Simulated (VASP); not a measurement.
# CsN (P4/mmm) in VASP: relaxation of cell and atoms with PBEsol

Aim: the relaxation of cell and atoms of CsN with PBEsol.

Everything below comes from runs of VASP 6.6.1. Logs are shortened: lines on timing, memory, paths and dates and some standing lists are left out, and cuts for length are marked.

### Step 1. The cell of the first run

Symmetry: P4/mmm, No. 123, tetragonal system. Conventional cell: a = 3.580 Å, b = 3.580 Å, c = 4.833 Å, α = 90.00°, β = 90.00°, γ = 90.00°. Cs (site symmetry 4/mmm) has 8 N at 3.50 Å and 4 Cs at 3.58 Å within 4.6 Å. Within 4.6 Å of N (site symmetry 4/mmm) lie 8 Cs at 3.50 Å and 4 N at 3.58 Å.

### Step 2. Relaxation of cell and atoms, PBEsol

The input, INCAR:

```
SYSTEM = CsN
PREC = Accurate ; ENCUT = 600
EDIFF = 1E-7 ; ISMEAR = -1
SIGMA = 0.02 ; LREAL = .False.
LASPH = .True. ; NELM = 120
ALGO = Normal ; ISIF = 3
LWAVE = .False. ; LCHARG = .False.
GGA = PS ; IBRION = 2
NSW = 80 ; EDIFFG = -0.03
GGA_COMPAT = .False. ; NELMIN = 4
```

The input, KPOINTS:

```
regular mesh
0
Gamma
  6 6 5
  0 0 0
```

The input, POSCAR:

```
CsN
1.0
    3.5800000000      0.0000000000      0.0000000000
    0.0000000000      3.5800000000      0.0000000000
    0.0000000000      0.0000000000      4.8330000000
Cs N
1 1
Direct
    0.0000000000      0.0000000000      0.0000000000
    0.5000000000      0.5000000000      0.5000000000
```

Potentials or basis: VASP PAW PBE potentials, release 64 (Cs_sv, N).

On the command line:

```console
> cat potpaw_PBE.64/Cs_sv/POTCAR potpaw_PBE.64/N/POTCAR > POTCAR
> mpirun -np 1 vasp_std > vasp.out
```

OUTCAR:

```text
SYSTEM = CsN
   PREC = Accurate
   ENCUT = 600
   EDIFF = 1E-7
   ISMEAR = -1
   LREAL = .False.
   LASPH = .True.
   NELM = 120
   ISIF = 3
   GGA = PS
   IBRION = 2
   NSW = 80
   EDIFFG = -0.03
   NELMIN = 4

 ion  position               nearest neighbor table
   1  0.000  0.000  0.000-
   2  0.500  0.500  0.500-

  LATTYP: Found a simple tetragonal cell.
 ALAT       =     3.5800000000
 C/A-ratio  =     1.3500000000

  Lattice vectors:

 A1 = (   3.5800000000,   0.0000000000,   0.0000000000)
 A2 = (   0.0000000000,   3.5800000000,   0.0000000000)
 A3 = (   0.0000000000,   0.0000000000,   4.8330000000)

Analysis of symmetry for initial positions (statically):
=====================================================================
 Subroutine PRICEL returns:
 Original cell was already a primitive cell.

 Routine SETGRP: Setting up the symmetry group for a
 simple tetragonal supercell.

 Subroutine GETGRP returns: Found 16 space group operations
 (whereof 16 operations were pure point group operations)
 out of a pool of 16 trial point group operations.

The static configuration has the point symmetry D_4h.

Analysis of symmetry for dynamics (positions and initial velocities):
=====================================================================
 Subroutine PRICEL returns:
 Original cell was already a primitive cell.

 Routine SETGRP: Setting up the symmetry group for a
 simple tetragonal supercell.

 Subroutine GETGRP returns: Found 16 space group operations
 (whereof 16 operations were pure point group operations)
 out of a pool of 16 trial point group operations.

The dynamic configuration has the point symmetry D_4h.

 Subroutine INISYM returns: Found 16 space group operations
 (whereof 16 operations are pure point group operations),
 and found     1 'primitive' translations

----------------------------------------------------------------------------------------

                                     Primitive cell

  volume of cell :      61.9417

  direct lattice vectors                    reciprocal lattice vectors
     3.580000000  0.000000000  0.000000000     0.279329609  0.000000000  0.000000000
     0.000000000  3.580000000  0.000000000     0.000000000  0.279329609  0.000000000
     0.000000000  0.000000000  4.833000000     0.000000000  0.000000000  0.206910821

  length of vectors
     3.580000000  3.580000000  4.833000000     0.279329609  0.279329609  0.206910821

  position of ions in fractional coordinates (direct lattice)
     0.000000000  0.000000000  0.000000000
     0.500000000  0.500000000  0.500000000

  ion indices of the primitive-cell ions
   primitive index   ion index
                 1           1
                 2           2

----------------------------------------------------------------------------------------

 KPOINTS: regular mesh

Automatic generation of k-mesh.
 Grid dimensions read from file:
 generate k-points for:    6    6    5

 Generating k-lattice:

  Cartesian coordinates                     Fractional coordinates (reciprocal lattice)
     0.046554935  0.000000000  0.000000000     0.166666667  0.000000000  0.000000000
     0.000000000  0.046554935  0.000000000     0.000000000  0.166666667  0.000000000
     0.000000000  0.000000000  0.041382164     0.000000000  0.000000000  0.200000000

  Length of vectors
     0.046554935  0.046554935  0.041382164

  Shift w.r.t. Gamma in fractional coordinates (k-lattice)
     0.000000000  0.000000000  0.000000000

 Subroutine IBZKPT returns following result:
 ===========================================

 Found     30 irreducible k-points:

 Following reciprocal coordinates:
            Coordinates               Weight
  0.000000  0.000000  0.000000      1.000000
  0.166667  0.000000  0.000000      4.000000
  0.333333  0.000000  0.000000      4.000000
  0.500000  0.000000  0.000000      2.000000
  0.166667  0.166667  0.000000      4.000000
  0.333333  0.166667  0.000000      8.000000
[... 16 lines left out ...]
  0.333333  0.000000  0.400000      8.000000
  0.500000  0.000000  0.400000      4.000000
 [... further k-points ...]
   k-points           NKPTS =     30   k-points in BZ     NKDIM =     30   number of bands    NBANDS=     11
   number of dos      NEDOS =    301   number of ions     NIONS =      2
   total plane-waves  NPLWV =  36000
   dimension x,y,z NGX =    30 NGY =   30 NGZ =   40
   dimension x,y,z NGXF=    60 NGYF=   60 NGZF=   80
   ions per type =               1   1
   NGX,Y,Z   is equivalent  to a cutoff of  13.93, 13.93, 13.76 a.u.
   NGXF,Y,Z  is equivalent  to a cutoff of  27.86, 27.86, 27.52 a.u.
 SYSTEM =  CsN
   PREC   = accura    normal or accurate (medium, high low for compatibility)
   ISTART =      0    job   : 0-new  1-cont  2-samecut
   ICHARG =      2    charge: 1-file 2-atom 10-const
   ISPIN  =      1    spin polarized calculation?
   LNONCOLLINEAR =      F non collinear calculations
   LSORBIT =      F    spin-orbit coupling
   LASPH  =      T    aspherical Exc in radial PAW
   ENCUT  =  600.0 eV  44.10 Ry    6.64 a.u.   7.15  7.15  9.65*2*pi/ulx,y,z
   NELM   =    120;   NELMIN=  4; NELMDL= -5     # of ELM steps
   EDIFF  = 0.1E-06   stopping-criterion for ELM
   LREAL  =      F    real-space projection
   EDIFFG = -.3E-01   stopping-criterion for IOM
   NSW    =     80    number of steps for IOM
   IBRION =      2    ionic relax: 0-MD 1-quasi-New 2-CG
   NFREE  =      1    steps in history (QN), initial steepest desc. (CG)
   ISIF   =      3    stress and relaxation
   ISYM   =      2    0-nonsym 1-usesym 2-fastsym
   POTIM  = 0.5000    time-step for ionic-motion
   TEBEG  =    0.0;   TEEND  =   0.0 temperature during run
   PSTRESS=    0.0 pullay stress
   NELECT =      14.0000    total number of electrons
   NUPDOWN=      -1.0000    fix difference up-down
   EMIN   =  10.00;   EMAX   =-10.00  energy-range for DOS
   EFERMI =   0.00;   METHOD = LEGACY
   ISMEAR =    -1;   SIGMA  =   0.02  broadening in eV -4-tet -1-fermi 0-gaus
   EFERMI_NEDOS =   21; number of points for ismear=-14 and -15
   IALGO  =     38    algorithm
   IMIX   =      4    mixing-type and parameters
     AMIX     =   0.40;   BMIX     =  1.00
     AMIX_MAG =   1.60;   BMIX_MAG =  1.00
  volume/ion in A,a.u.               =      30.97       209.00
  Fermi-wavevector in a.u.,A,eV,Ry     =   0.997218  1.884468 13.530215  0.994443
  Thomas-Fermi vector in A             =   2.129359
   LORBIT       =      0    0 simple, 1 ext, 2 COOP (PROOUT), +10 PAW based schemes
   GGA     = PS    functional components
   LHFCALC =     F    Hartree Fock is set to
   AEXX    =    0.0000 exact exchange contribution
   IVDW    =     0    specifies the selected vdW correction
   LEPSILON=     F    determine dielectric tensor
   LRPA    =     F    only Hartree local field effects (RPA)
 conjugate gradient relaxation of ions
 non-spin polarized calculation
  energy-cutoff  :      600.00
  volume of cell :       61.94
 maximum number of plane-waves:      2084
 NGX is ok and might be reduce to    30

--------------------------------------- Ionic step        1  -------------------------------------------

 number of electron      14.0000000 magnetization

 Free energy of the ion-electron system (eV)
  ---------------------------------------------------
  ext. energy  EPLUGINS =         0.00000000
  ---------------------------------------------------
  free energy    TOTEN  =        -5.58437803 eV

  energy without entropy =       -5.57952502  energy(sigma->0) =       -5.58195152

------------------------ aborting loop because EDIFF is reached ----------------------------------------

  FORCE on cell =-STRESS in cart. coord.  units (eV):
  Direction    XX          YY          ZZ          XY          YZ          ZX
  --------------------------------------------------------------------------------------
  -------------------------------------------------------------------------------------
  Total       -0.8473049     -0.8473049     -3.2223361      0.0000000      0.0000000      0.0000000
  in kB      -21.9163097    -21.9163097    -83.3486508      0.0000000      0.0000000      0.0000000
  external PRESSURE =     -42.3937568 kB  Pullay stress =       0.0000000 kB

 VOLUME and BASIS-vectors are now :
 -----------------------------------------------------------------------------
  energy-cutoff  :      600.00
  volume of cell :       61.94
      direct lattice vectors                 reciprocal lattice vectors
     3.580000000  0.000000000  0.000000000     0.279329609  0.000000000  0.000000000
     0.000000000  3.580000000  0.000000000     0.000000000  0.279329609  0.000000000
     0.000000000  0.000000000  4.833000000     0.000000000  0.000000000  0.206910821
[... 760 lines left out ...]
 k-point    24 :       0.5000    0.0000    0.4000
  band No.  band energies     occupation
      1     -17.2746      2.00000
      2      -9.2327      2.00000
      3      -6.2076      2.00000
      4      -5.7534      2.00000
      5      -2.2374      2.00000
      6       2.9206      0.00235
      7       2.9514      0.00051
      8       3.0847      0.00000
      9       8.8351      0.00000
     10       8.9255      0.00000
     11      11.7247      0.00000

 [... further k-points ...]

[... ionic steps 4 to 7 ...]

--------------------------------------- Ionic step        8  -------------------------------------------

 number of electron      14.0000001 magnetization

------------------------ aborting loop because EDIFF is reached ----------------------------------------

  FORCE on cell =-STRESS in cart. coord.  units (eV):
  Direction    XX          YY          ZZ          XY          YZ          ZX
  --------------------------------------------------------------------------------------
  -------------------------------------------------------------------------------------
  Total       -0.0410495     -0.0410495     -0.0925713      0.0000000      0.0000000      0.0000000
  in kB       -1.4093025     -1.4093025     -3.1781399      0.0000000      0.0000000      0.0000000
  external PRESSURE =      -1.9989149 kB  Pullay stress =       0.0000000 kB

 VOLUME and BASIS-vectors are now :
 -----------------------------------------------------------------------------
  energy-cutoff  :      600.00
  volume of cell :       46.67
      direct lattice vectors                 reciprocal lattice vectors
     3.468470045  0.000000000  0.000000000     0.288311557  0.000000000  0.000000000
     0.000000000  3.468470045  0.000000000     0.000000000  0.288311557  0.000000000
    -0.000000000  0.000000000  3.879163862    -0.000000000  0.000000000  0.257787512
[... 37 lines left out ...]
 POSITION                                       TOTAL-FORCE (eV/Angst)
 -----------------------------------------------------------------------------------
      0.00000      0.00000      0.00000         0.000000      0.000000      0.000000
      1.73360      1.73360      1.94014        -0.000000      0.000000      0.000000
 -----------------------------------------------------------------------------------
    total drift:                                0.000000      0.000000      0.000000

  FREE ENERGIE OF THE ION-ELECTRON SYSTEM (eV)
  ---------------------------------------------------
  free  energy   TOTEN  =        -5.9994303217 eV

  energy  without entropy=       -5.9936229458  energy(sigma->0) =       -5.99652663

--------------------------------------- Ionic step       10  -------------------------------------------

 number of electron      14.0000001 magnetization

 Free energy of the ion-electron system (eV)
  ---------------------------------------------------
  ext. energy  EPLUGINS =         0.00000000
  ---------------------------------------------------
  free energy    TOTEN  =        -5.99969644 eV

  energy without entropy =       -5.99392030  energy(sigma->0) =       -5.99680837

 E-fermi :   1.5329     XC(G=0):  -9.8276

 val. band max:        1.4669231041   @ k =   0.3333   0.3333   0.0000
 cond. band min:       1.5459163373   @ k =   0.5000   0.1667   0.4000
 fundamental gap:      0.0789932332
 Fermi energy:         1.5329065235

 k-point     1 :       0.0000    0.0000    0.0000
  band No.  band energies     occupation
      1     -19.2292      2.00000
      2     -10.0537      2.00000
      3      -5.4197      2.00000
      4      -4.6260      2.00000
      5      -4.6260      2.00000
      6       1.9462      0.00000
      7       2.0409      0.00000
      8       2.0409      0.00000
      9       5.4641      0.00000
     10       5.6624      0.00000
     11       7.5216      0.00000
[... 344 lines left out ...]
 POSITION                                       TOTAL-FORCE (eV/Angst)
 -----------------------------------------------------------------------------------
     -0.00000      0.00000      3.86402        -0.000000      0.000000      0.000000
      1.73297      1.73297      1.93201         0.000000     -0.000000      0.000000
 -----------------------------------------------------------------------------------
    total drift:                                0.000000      0.000000      0.000000

  FREE ENERGIE OF THE ION-ELECTRON SYSTEM (eV)
  ---------------------------------------------------
  free  energy   TOTEN  =        -5.9996964424 eV

  energy  without entropy=       -5.9939202960  energy(sigma->0) =       -5.99680837

 reached required accuracy - stopping structural energy minimisation
```

It took 2.2 min on 1 thread of Intel Xeon 8481C, shared host; peak memory 0.22 GiB.

What came out:

- Free energy: -5.9997 eV
- Relaxed volume: 23.21 Å³/atom
- Relaxed cell: a = 3.466 Å, b = 3.466 Å, c = 3.864 Å, α = 90.00°, β = 90.00°, γ = 90.00°
- Space group after relaxing (to 0.1 Å): P4/mmm (No. 123)
- Energy gained by relaxing: 207.7 meV/atom
- Ionic steps: 10
- Pressure after relaxing: -0.1 GPa
- Band gap on the k mesh: zero (bands 7 and 8 overlap by 1.94 eV)

The path:
| step | energy change (eV) | largest force (eV/Å) | pressure (GPa) | volume (Å³) |
| --- | --- | --- | --- | --- |
| 1 | 0.0000 | 0.0000 | -4.24 | 61.94 |
| 2 | -0.2500 | 0.0000 | -3.24 | 54.82 |
| 3 | -0.3812 | 0.0000 | -1.35 | 49.09 |
| 4 | -0.2650 | 0.0000 | 7.24 | 38.55 |
| 5 | -0.4078 | 0.0000 | 0.30 | 46.01 |
| 6 | -0.4083 | 0.0000 | 0.56 | 45.62 |
| 7 | -0.4134 | 0.0000 | 0.16 | 46.14 |
| 8 | -0.4151 | 0.0000 | -0.20 | 46.67 |
| 9 | -0.4151 | 0.0000 | -0.19 | 46.65 |
| 10 | -0.4153 | 0.0000 | -0.05 | 46.42 |

Final structure:
```
Cs N
1.0
     3.46593    0.00000    0.00000
     0.00000    3.46593    0.00000
     0.00000    0.00000    3.86402
Cs N
1 1
Cartesian
  0.0000 0.0000 3.8640
  1.7330 1.7330 1.9320
```

Levels at points of the mesh, in eV from the Fermi level:
| k point | band 4 | band 5 | band 6 | band 7 | band 8 | band 9 | band 10 | band 11 |
| --- | --- | --- | --- | --- | --- | --- | --- | --- |
| (0.00, 0.00, 0.00) | -6.16 | -6.16 | 0.41 | 0.51 | 0.51 | 3.93 | 4.13 | 5.99 |
| (0.50, 0.00, 0.00) | -6.40 | -5.72 | -1.45 | -0.48 | 0.08 | 5.36 | 7.97 | 9.01 |
| (0.50, 0.50, 0.00) | -8.48 | -6.04 | -0.23 | -0.23 | 0.02 | 4.36 | 5.84 | 7.29 |

Caveat: the volume moved by over 15 % at a fixed basis, so the end points are rough; the PAW data sets were made with another functional, which shifts forces and pressure a little; spin-orbit coupling is left out, which moves the levels of the heavy elements.

The gap in the log of VASP goes by the Fermi energy; the results here count the filled bands.